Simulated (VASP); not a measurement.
ZnHgO2: single point with HSE06

The system is ZnHgO2.

```
CELL_PARAMETERS angstrom
3.32639 0.00000 0.00000
0.00000 3.32639 0.00000
0.00000 0.00000 5.19307
ATOMIC_POSITIONS crystal
Zn 0.00000 0.00000 0.00000
O 0.00000 0.50000 0.20343
O 0.50000 0.00000 0.79657
Hg 0.50000 0.50000 0.50000
```

| Quantity | Value |
| --- | --- |
| Program | VASP 6.6.1 |
| Task | single point |
| Functional | HSE06 |
| Potentials or basis | VASP PAW PBE potentials, release 64 (Zn, O, Hg) |
| Cutoff | 520 eV |
| k mesh | 6 × 6 × 4 |
| Occupations | fermi-dirac, width 0.02 eV |
| Spin | no spin polarisation |

```json
{"Pressure": "1.6 GPa", "Largest force": "0.351 eV/Å", "Band gap on the k mesh": "0.27 eV"}
```

Forces in eV/Å, atoms in the order of the input:
```
Zn   0.000  0.000  0.000
O    0.000  0.000  0.351
O    0.000  0.000 -0.351
Hg   0.000  0.000  0.000
```

Stress tensor (GPa, compression positive):
```
2.06 0.00 0.00
0.00 2.06 0.00
0.00 0.00 0.66
```

Levels at points of the mesh, in eV from the valence-band top:
| k point | band 16 | band 17 | band 18 | band 19 | band 20 | band 21 |
| --- | --- | --- | --- | --- | --- | --- |
| (0.00, 0.00, 0.00) | -0.52 | 0.00 | 0.00 | 0.27 | 6.77 | 8.79 |
| (0.50, 0.00, 0.00) | -1.88 | -1.20 | -0.57 | 4.67 | 5.89 | 9.41 |
| (0.50, 0.50, 0.00) | -2.31 | -2.02 | -2.02 | 6.21 | 6.21 | 6.63 |
| (0.00, 0.00, 0.50) | -1.40 | -0.77 | -0.77 | 2.98 | 4.54 | 10.00 |
| (0.50, 0.00, 0.50) | -1.25 | -0.68 | -0.55 | 3.99 | 5.44 | 8.83 |
| (0.50, 0.50, 0.50) | -2.62 | -2.46 | -2.11 | 6.84 | 7.94 | 7.94 |

It took 93 min on 4 MPI ranks on Intel(R) Xeon(R) Platinum 8259CL CPU @ 2.50GHz (Skylake/Cascade Lake), on a shared host, peak memory 0.33 GiB a rank.

Caveat: the PAW data sets were made with another functional, which shifts forces and pressure a little; spin-orbit coupling is left out, which moves the levels of the heavy elements.
